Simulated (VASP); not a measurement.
Ti: single point with PBE

The system is Ti, a slab with vacuum.

```
Ti
1.0
     5.87633    0.00000    0.00000
     0.00000    4.65047    0.00000
     0.00000    0.00000   21.28422
Ti
12
Direct
  0.00000 0.75000 0.18793
  0.50000 0.75000 0.18793
  0.25000 0.25000 0.22778
  0.75000 0.25000 0.22778
  0.25000 0.75000 0.30748
  0.75000 0.75000 0.30748
  0.00000 0.25000 0.34613
  0.50000 0.25000 0.34613
  0.00000 0.75000 0.42207
  0.50000 0.75000 0.42207
  0.25000 0.25000 0.45969
  0.75000 0.25000 0.45969
```

* Program: VASP 6.6.1
* Task: single point
* Functional: PBE
* Potentials or basis: VASP PAW PBE potentials, release 64 (Ti_sv)
* Cutoff: 400 eV
* k mesh: 5 × 6 × 1
* Occupations: gaussian, width 0.1 eV
* Spin: no spin polarisation

The largest force is 0.399 eV/Å. The band gap on the k mesh is zero (bands 72 and 73 overlap by 0.30 eV).

Forces on the atoms (eV/Å):
```
Ti   0.000  0.000  0.337
Ti   0.000  0.000  0.337
Ti   0.000  0.000  0.082
Ti   0.000  0.000  0.082
Ti   0.000  0.000 -0.399
Ti   0.000  0.000 -0.399
Ti   0.000  0.000 -0.015
Ti   0.000  0.000 -0.015
Ti   0.000  0.000  0.005
Ti   0.000  0.000  0.005
Ti   0.000  0.000 -0.010
Ti   0.000  0.000 -0.010
```

Levels at points of the mesh, in eV from the Fermi level:
```csv
k point,band 68,band 69,band 70,band 71,band 72,band 73,band 74,band 75
"(0.00, 0.00, 0.00)",-0.66,-0.56,-0.42,0.01,0.19,0.32,0.34,0.36
"(0.00, 0.50, 0.00)",-0.67,-0.40,-0.39,0.00,0.03,0.19,0.21,0.32
```

It took 36 min on 1 thread of Intel(R) Xeon(R) Platinum 8259CL CPU @ 2.50GHz (Skylake/Cascade Lake), with other jobs on the host, peak memory 0.56 GiB.
